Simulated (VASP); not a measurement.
Wanted: the native input for a VASP 6.6.1 run.

```yaml
Task: single point
Functional: BHLYP
Potentials_or_basis: VASP PAW PBE potentials, release 64 (Sn_d, Se)
Cutoff: 520 eV
k_mesh: 4 × 4 × 4
Occupations: fermi-dirac, width 0.05 eV
Spin: no spin polarisation
Dipole_correction: no
Grid_for_exact_exchange_PRECFOCK: Normal
Further_INCAR_settings: ALGO = Normal; EDIFF = 1e-06; NBANDS = 17
Share_of_exact_exchange: 0.5
```

SnSe:

```
Sn Se
1.0
     0.00000    2.98980    2.98980
     2.98980    0.00000    2.98980
     2.98980    2.98980    0.00000
Sn Se
1 1
Direct
  0.00000 0.00000 0.00000
  0.50000 0.50000 0.50000
```

These files were run (other wordings do the same):

POSCAR

```
SnSe
1.0
    0.0000000000      2.9897980490      2.9897980490
    2.9897980490      0.0000000000      2.9897980490
    2.9897980490      2.9897980490      0.0000000000
Sn Se
1 1
Direct
    0.0000000000      0.0000000000      0.0000000000
    0.5000000000      0.5000000000      0.5000000000
```

INCAR.step1

```
SYSTEM = SnSe
ALGO = Normal
EDIFF = 1E-5
ENCUT = 520
GGA = PE
ISIF = 2
ISMEAR = -1
LASPH = .True.
LCHARG = .False.
LREAL = .False.
LWAVE = .True.
NBANDS = 17
NELM = 80
PREC = Accurate
SIGMA = 0.05
```

INCAR.step2

```
SYSTEM = SnSe
AEXX = 0.5
AGGAC = 1.0
AGGAX = 0.5
ALDAC = 0.0
ALDAX = 0.5
ALGO = Normal
EDIFF = 1E-6
ENCUT = 520
GGA = B5
ISIF = 2
ISMEAR = -1
ISTART = 1
LASPH = .True.
LCHARG = .False.
LHFCALC = .True.
LREAL = .False.
LWAVE = .False.
NBANDS = 17
NELM = 80
PREC = Accurate
PRECFOCK = Normal
SIGMA = 0.05
```

KPOINTS

```
k-points
0
Gamma
  4 4 4
  0 0 0
```

Potentials or basis: VASP PAW PBE potentials, release 64 (Sn_d, Se).

Run with:

```sh
$ cat potpaw_PBE.64/Sn_d/POTCAR potpaw_PBE.64/Se/POTCAR > POTCAR
$ cp INCAR.step1 INCAR
$ mpirun -np 1 vasp_std > vasp.out
$ cp INCAR.step2 INCAR
$ mpirun -np 1 vasp_std > vasp.out
```

It gave:

| Property | Result |
| --- | --- |
| Pressure | 1.9 GPa |
| Band gap on the k mesh | 1.31 eV |

Caveat: the k points lie up to 0.45 Å⁻¹ apart; the PAW data sets were made with another functional, which shifts forces and pressure a little; spin-orbit coupling is left out, which moves the levels of the heavy elements.

Wall time 6.5 min on 1 thread of Intel(R) Xeon(R) Platinum 8488C (Sapphire Rapids), on a shared host, peak memory 0.18 GiB.
